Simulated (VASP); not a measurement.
Here is a VASP 6.6.1 calculation.

Contents of INCAR:

```
PREC     = Accurate       # precision mode
ENCUT    = 500            # plane-wave cutoff, eV
EDIFF    = 1E-6           # SCF threshold, eV
ISMEAR   = 0              # smearing method
SIGMA    = 0.1            # smearing width, eV
LREAL    = False          # projectors in reciprocal space
LASPH    = True           # aspherical terms in the spheres
NELM     = 120            # most SCF steps
ALGO     = Normal         # electronic algorithm
ISIF     = 2              # what is computed and relaxed
LWAVE    = False          # write WAVECAR
LCHARG   = True           # write CHGCAR
GGA      = CA             # functional
LELF     = True           # ELF
LVHAR    = True         
NBANDS   = 20             # bands
GGA_COMPAT= False
```

KPOINTS

```
Automatic mesh
0
Gamma
  6 6 6
```

POSCAR

```
NbRu
1.0
    3.0000000000      0.0000000000      0.0000000000
    0.0000000000      3.0000000000      0.0000000000
    0.0000000000      0.0000000000      3.3800000000
Nb Ru
1 1
Direct
    0.0000000000      0.0000000000      0.0000000000
    0.5000000000      0.5000000000      0.5000000000
```

Potentials or basis: VASP PAW LDA potentials, release 64 (Nb_sv, Ru_pv).

The run is started by

```console
$ cat potpaw_LDA.64/Nb_sv/POTCAR potpaw_LDA.64/Ru_pv/POTCAR > POTCAR
$ mpirun -np 1 vasp_std > vasp.out
```

Q: Estimate the band gap on the k mesh.

A: Zero (an odd number of electrons rules out a gap without spin polarisation).

Q: Estimate the pressure.

A: -0.2 GPa.

Stress tensor (GPa, compression positive):
```
 0.27  0.00  0.00
 0.00  0.27  0.00
 0.00  0.00 -1.04
```

Cost: the LDA single point behind this (2 atoms in its input) took 22 s of wall time on one MPI rank of AMD EPYC (Zen 3). The host was shared with other jobs.
